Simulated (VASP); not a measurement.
Runs of VASP 6.6.1 on AlNi. The structure is that of space group C2/m (No. 12), or close to it. The cells are those of the table. 

```csv
cell,cutoff (eV),smearing,gap on the mesh (eV),pressure (GPa),moment (μB)
"a = 2.743, b = 2.743, c = 4.192 Å, angles 106.4, 106.4, 62.4°, 2 atoms",520,fermi-dirac 0.05 eV,none,-5.9,0.00
"a = 2.708, b = 2.708, c = 4.138 Å, angles 106.4, 106.4, 62.4°, 2 atoms",520,fermi-dirac 0.05 eV,none,-0.7,0.00
"a = 2.690, b = 2.690, c = 4.111 Å, angles 106.4, 106.4, 62.4°, 2 atoms",600,gaussian 0.02 eV,none,2.0,0.00
"a = 2.690, b = 2.690, c = 4.111 Å, angles 106.4, 106.4, 62.4°, 2 atoms",600,gaussian 0.021 eV,none,2.0,0.00
"a = 2.690, b = 2.690, c = 4.111 Å, angles 106.4, 106.4, 62.4°, 2 atoms",600,gaussian 0.023 eV,none,2.0,0.00
"a = 2.726, b = 2.726, c = 4.165 Å, angles 106.4, 106.4, 62.4°, 2 atoms",520,fermi-dirac 0.05 eV,none,(a),0.00
"a = 2.690, b = 2.690, c = 4.111 Å, angles 106.4, 106.4, 62.4°, 2 atoms",600,gaussian 0.022 eV,none,2.0,0.00
```

Alike in all rows: task single point; level PBE; potentials or basis VASP PAW PBE potentials, release 64 (Ni, Al); spin collinear, ferromagnetic start; k mesh 11 × 11 × 7.

Problem. Estimate the missing entries.

Solution. (a) -3.3.

Caveats: the moments typed at the start vanished in this run; the cell stands under tension (at least some runs).

A gap of «none» marks levels without a gap at the run's occupations.

Run times: 7 timed runs behind this (PBE single point; inputs of 2 atoms) took 68 s to 3.6 min of wall time each (median 3 min), on one MPI rank of Intel Xeon 6975P-C (Granite Rapids) or virtual AMD Turin. Launch command: `mpirun -np 1 vasp_std > vasp.out`. The hosts were shared, so the times are rough.
